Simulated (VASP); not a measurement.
# Mo (C2/c) in VASP: single point with RPBE

Aim: the single point of Mo with RPBE.

Everything below comes from runs of VASP 6.6.1. Logs are shortened: lines on timing, memory, paths and dates and some standing lists are left out, and cuts for length are marked.

## Step 1: The cell of the first run

The typed cell holds 2 atoms: a = 3.034 Å, b = 3.034 Å, c = 4.681 Å, α = 97.19°, β = 97.19°, γ = 127.88°.

## Step 2: Single point, RPBE

Contents of INCAR:

```
SYSTEM = Mo
PREC = Accurate ; ENCUT = 500
EDIFF = 1E-6 ; ISMEAR = -1
SIGMA = 0.1 ; LREAL = .FALSE.
LASPH = .TRUE. ; NELM = 120
ALGO = Normal ; ISIF = 2
LWAVE = .FALSE. ; LCHARG = .FALSE.
GGA = RP ; NBANDS = 21
ISYM = 0 ; GGA_COMPAT = .FALSE.
```

Contents of KPOINTS:

```
Automatic mesh
0
G
  13 13 9
  0 0 0
```

Contents of POSCAR:

```
Mo
1.0
   -1.9273826823      1.9271683508      1.3330262823
    1.9271683508     -1.9273826823      1.3330262823
    3.1729257725      3.1729257725     -1.3334188308
Mo
2
Direct
    0.9999613809      0.0000386191      1.0000000000
    0.7500386191      0.2499613809      0.5000000000
```

Potentials or basis: VASP PAW PBE potentials, release 64 (Mo_sv).

Started as:

```
$ cat potpaw_PBE.64/Mo_sv/POTCAR > POTCAR
$ mpirun -np 1 vasp_std > vasp.out
```

OUTCAR:

```text
SYSTEM = Mo
   PREC = Accurate
   ENCUT = 500
   EDIFF = 1E-6
   ISMEAR = -1
   LREAL = .FALSE.
   LASPH = .TRUE.
   NELM = 120
   ISIF = 2
   GGA = RP
   ISYM = 0

 ion  position               nearest neighbor table
   1  1.000  0.000  0.000-   2 2.71   2 2.71   2 2.71   2 2.71   2 3.30   2 3.30   2 3.30   2 3.30

   2  0.750  0.250  0.500-   1 2.71   1 2.71   1 2.71   1 2.71   1 3.30   1 3.30   1 3.30   1 3.30

IMPORTANT INFORMATION: All symmetrisations will be switched off!
NOSYMM: (Re-)initialisation of all symmetry stuff for point group C_1.

----------------------------------------------------------------------------------------

                                     Primitive cell

  volume of cell :      32.6053

  direct lattice vectors                    reciprocal lattice vectors
    -1.927382682  1.927168351  1.333026282    -0.050899296  0.208534291  0.375099051
     1.927168351 -1.927382682  1.333026282     0.208534291 -0.050899296  0.375099051
     3.172925773  3.172925773 -1.333418831     0.157588588  0.157588588  0.000025338

  length of vectors
     3.034096394  3.034096394  4.681123978     0.432176569  0.432176569  0.222863920

  position of ions in fractional coordinates (direct lattice)
     0.999961381  0.000038619  1.000000000
     0.750038619  0.249961381  0.500000000

  ion indices of the primitive-cell ions
   primitive index   ion index
                 1           1
                 2           2

----------------------------------------------------------------------------------------

 KPOINTS: Automatic mesh

Automatic generation of k-mesh.
 Grid dimensions read from file:
 generate k-points for:   13   13    9

 Generating k-lattice:

  Cartesian coordinates                     Fractional coordinates (reciprocal lattice)
    -0.003915330  0.016041099  0.028853773     0.076923077  0.000000000  0.000000000
     0.016041099 -0.003915330  0.028853773     0.000000000  0.076923077  0.000000000
     0.017509843  0.017509843  0.000002815    -0.000000000 -0.000000000  0.111111111

  Length of vectors
     0.033244351  0.033244351  0.024762658

  Shift w.r.t. Gamma in fractional coordinates (k-lattice)
     0.000000000  0.000000000  0.000000000

 Subroutine IBZKPT returns following result:
 ===========================================

 Found    761 irreducible k-points:

 Following reciprocal coordinates:
            Coordinates               Weight
  0.000000  0.000000  0.000000      1.000000
  0.076923  0.000000 -0.000000      2.000000
  0.000000 -0.076923  0.000000      2.000000
  0.153846  0.000000 -0.000000      2.000000
  0.000000 -0.153846  0.000000      2.000000
  0.230769  0.000000 -0.000000      2.000000
[... 16 lines left out ...]
  0.461538  0.076923  0.000000      2.000000
 -0.076923 -0.461538 -0.000000      2.000000
 [... further k-points ...]
   k-points           NKPTS =    761   k-points in BZ     NKDIM =    761   number of bands    NBANDS=     21
   number of dos      NEDOS =    301   number of ions     NIONS =      2
   total plane-waves  NPLWV =  20736
   dimension x,y,z NGX =    24 NGY =   24 NGZ =   36
   dimension x,y,z NGXF=    48 NGYF=   48 NGZF=   72
   ions per type =               2
   NGX,Y,Z   is equivalent  to a cutoff of  13.15, 13.15, 12.79 a.u.
   NGXF,Y,Z  is equivalent  to a cutoff of  26.30, 26.30, 25.57 a.u.
 SYSTEM =  Mo
   PREC   = accura    normal or accurate (medium, high low for compatibility)
   ISTART =      0    job   : 0-new  1-cont  2-samecut
   ICHARG =      2    charge: 1-file 2-atom 10-const
   ISPIN  =      1    spin polarized calculation?
   LNONCOLLINEAR =      F non collinear calculations
   LSORBIT =      F    spin-orbit coupling
   LASPH  =      T    aspherical Exc in radial PAW
   ENCUT  =  500.0 eV  36.75 Ry    6.06 a.u.   5.53  5.53  8.53*2*pi/ulx,y,z
   NELM   =    120;   NELMIN=  2; NELMDL= -5     # of ELM steps
   EDIFF  = 0.1E-05   stopping-criterion for ELM
   LREAL  =      F    real-space projection
   EDIFFG = 0.1E-04   stopping-criterion for IOM
   NSW    =      0    number of steps for IOM
   IBRION =     -1    ionic relax: 0-MD 1-quasi-New 2-CG
   NFREE  =      0    steps in history (QN), initial steepest desc. (CG)
   ISIF   =      2    stress and relaxation
   ISYM   =      0    0-nonsym 1-usesym 2-fastsym
   POTIM  = 0.5000    time-step for ionic-motion
   TEBEG  =    0.0;   TEEND  =   0.0 temperature during run
   PSTRESS=    0.0 pullay stress
   NELECT =      28.0000    total number of electrons
   NUPDOWN=      -1.0000    fix difference up-down
   EMIN   =  10.00;   EMAX   =-10.00  energy-range for DOS
   EFERMI =   0.00;   METHOD = LEGACY
   ISMEAR =    -1;   SIGMA  =   0.10  broadening in eV -4-tet -1-fermi 0-gaus
   EFERMI_NEDOS =   21; number of points for ismear=-14 and -15
   IALGO  =     38    algorithm
   IMIX   =      4    mixing-type and parameters
     AMIX     =   0.40;   BMIX     =  1.00
     AMIX_MAG =   1.60;   BMIX_MAG =  1.00
  volume/ion in A,a.u.               =      16.30       110.02
  Fermi-wavevector in a.u.,A,eV,Ry     =   1.556079  2.940563 32.944893  2.421381
  Thomas-Fermi vector in A             =   2.659927
   LORBIT       =      0    0 simple, 1 ext, 2 COOP (PROOUT), +10 PAW based schemes
   GGA     = RP    functional components
   LHFCALC =     F    Hartree Fock is set to
   AEXX    =    0.0000 exact exchange contribution
   IVDW    =     0    specifies the selected vdW correction
   LEPSILON=     F    determine dielectric tensor
   LRPA    =     F    only Hartree local field effects (RPA)
 non-spin polarized calculation
  energy-cutoff  :      500.00
  volume of cell :       32.61
 maximum number of plane-waves:       845
 NGX is ok and might be reduce to    24

 number of electron      28.0000002 magnetization

 Free energy of the ion-electron system (eV)
  ---------------------------------------------------
  ext. energy  EPLUGINS =         0.00000000
  ---------------------------------------------------
  free energy    TOTEN  =       -20.29285017 eV

  energy without entropy =      -20.24124521  energy(sigma->0) =      -20.26704769

 E-fermi :  11.7981     XC(G=0): -13.0613

 val. band max:       11.7971082582   @ k =  -0.0769   0.0000   0.2222
 cond. band min:      11.7992328371   @ k =   0.1538   0.1538   0.1111
 fundamental gap:      0.0021245789
 Fermi energy:        11.7981041112

 k-point     1 :       0.0000    0.0000    0.0000
  band No.  band energies     occupation
      1     -49.2399      2.00000
      2     -48.9757      2.00000
      3     -23.8839      2.00000
      4     -23.0636      2.00000
      5     -22.6977      2.00000
      6     -22.5414      2.00000
[... 13 lines left out ...]
     20      15.8185      0.00000
     21      23.1123      0.00000

 k-point     2 :       0.0769    0.0000   -0.0000
  band No.  band energies     occupation
      1     -49.2266      2.00000
      2     -48.9691      2.00000
      3     -23.8584      2.00000
      4     -23.0703      2.00000
      5     -22.7137      2.00000
      6     -22.6106      2.00000
[... 13 lines left out ...]
     20      16.1377      0.00000
     21      23.0509      0.00000

 k-point     3 :       0.0000   -0.0769    0.0000
  band No.  band energies     occupation
      1     -49.2266      2.00000
      2     -48.9691      2.00000
      3     -23.8584      2.00000
      4     -23.0703      2.00000
      5     -22.7137      2.00000
      6     -22.6106      2.00000
[... 13 lines left out ...]
     20      16.1377      0.00000
     21      23.0509      0.00000

 k-point     4 :       0.1538    0.0000   -0.0000
  band No.  band energies     occupation
      1     -49.1892      2.00000
      2     -48.9511      2.00000
      3     -23.7878      2.00000
      4     -23.0914      2.00000
      5     -22.8423      2.00000
      6     -22.7979      2.00000
[... 13 lines left out ...]
     20      17.4145      0.00000
     21      22.9928      0.00000

 k-point     5 :       0.0000   -0.1538    0.0000
  band No.  band energies     occupation
      1     -49.1892      2.00000
      2     -48.9511      2.00000
      3     -23.7878      2.00000
      4     -23.0914      2.00000
      5     -22.8423      2.00000
      6     -22.7979      2.00000
[... 13 lines left out ...]
     20      17.4145      0.00000
     21      22.9928      0.00000

 k-point     6 :       0.2308    0.0000   -0.0000
  band No.  band energies     occupation
      1     -49.1351      2.00000
      2     -48.9266      2.00000
      3     -23.6922      2.00000
      4     -23.1855      2.00000
      5     -23.0655      2.00000
      6     -23.0314      2.00000
[... 13 lines left out ...]
     20      18.5845      0.00000
     21      23.1567      0.00000

 k-point     7 :       0.0000   -0.2308    0.0000
  band No.  band energies     occupation
      1     -49.1351      2.00000
      2     -48.9266      2.00000
      3     -23.6922      2.00000
      4     -23.1855      2.00000
      5     -23.0655      2.00000
      6     -23.0314      2.00000
[... 13 lines left out ...]
     20      18.5845      0.00000
     21      23.1567      0.00000
[... 291 lines left out ...]
      1     -49.0345      2.00000
      2     -48.8817      2.00000
      3     -23.6784      2.00000
      4     -23.6256      2.00000
      5     -23.4034      2.00000
      6     -23.0834      2.00000
[... 13 lines left out ...]
     20      19.1658      0.00000
     21      23.7571      0.00000

 k-point    21 :       0.3846    0.0769   -0.0000
  band No.  band energies     occupation
      1     -48.9960      2.00000
      2     -48.8745      2.00000
      3     -23.8237      2.00000
      4     -23.7212      2.00000
      5     -23.3742      2.00000
      6     -23.0710      2.00000
[... 13 lines left out ...]
     20      19.1723      0.00000
     21      22.2665      0.00000

 k-point    22 :      -0.0769   -0.3846    0.0000
  band No.  band energies     occupation
      1     -48.9960      2.00000
      2     -48.8745      2.00000
      3     -23.8237      2.00000
      4     -23.7212      2.00000
      5     -23.3742      2.00000
      6     -23.0710      2.00000
[... 13 lines left out ...]
     20      19.1723      0.00000
     21      22.2665      0.00000

 k-point    23 :       0.4615    0.0769    0.0000
  band No.  band energies     occupation
      1     -48.9851      2.00000
      2     -48.8782      2.00000
      3     -23.8452      2.00000
      4     -23.7298      2.00000
      5     -23.3578      2.00000
      6     -23.0303      2.00000
[... 13 lines left out ...]
     20      19.0718      0.00000
     21      21.7521      0.00000

 k-point    24 :      -0.0769   -0.4615   -0.0000
  band No.  band energies     occupation
      1     -48.9851      2.00000
      2     -48.8782      2.00000
      3     -23.8452      2.00000
      4     -23.7298      2.00000
      5     -23.3578      2.00000
      6     -23.0303      2.00000
[... 13 lines left out ...]
     20      19.0718      0.00000
     21      21.7521      0.00000

 [... further k-points ...]

------------------------ aborting loop because EDIFF is reached ----------------------------------------

  FORCE on cell =-STRESS in cart. coord.  units (eV):
  Direction    XX          YY          ZZ          XY          YZ          ZX
  --------------------------------------------------------------------------------------
  -------------------------------------------------------------------------------------
  Total        0.0975120      0.0975092      0.1033399      0.0063357      0.0007108      0.0007112
  in kB        4.7916020      4.7914683      5.0779767      0.3113260      0.0349269      0.0349467
  external PRESSURE =       4.8870157 kB  Pullay stress =       0.0000000 kB

 VOLUME and BASIS-vectors are now :
 -----------------------------------------------------------------------------
  energy-cutoff  :      500.00
  volume of cell :       32.61
      direct lattice vectors                 reciprocal lattice vectors
    -1.927382682  1.927168351  1.333026282    -0.050899296  0.208534291  0.375099051
     1.927168351 -1.927382682  1.333026282     0.208534291 -0.050899296  0.375099051
     3.172925773  3.172925773 -1.333418831     0.157588588  0.157588588  0.000025338

 POSITION                                       TOTAL-FORCE (eV/Angst)
 -----------------------------------------------------------------------------------
     -1.92723      1.92702      1.33303         0.000217     -0.000211      0.000000
      0.62257      2.55014      0.66632        -0.000217      0.000211     -0.000000
 -----------------------------------------------------------------------------------
    total drift:                               -0.000000     -0.000000     -0.000000

  FREE ENERGIE OF THE ION-ELECTRON SYSTEM (eV)
  ---------------------------------------------------
  free  energy   TOTEN  =       -20.2928501668 eV

  energy  without entropy=      -20.2412452098  energy(sigma->0) =      -20.26704769
```

It took 8.5 min on 1 thread of Oxide Virtual Turin-like, shared host; peak memory 0.43 GiB.

Results:

* Free energy: -20.2929 eV
* Pressure: 0.5 GPa
* Band gap on the k mesh: zero (bands 14 and 15 overlap by 1.52 eV)

Caveat: the PAW data sets were made with another functional, which shifts forces and pressure a little.
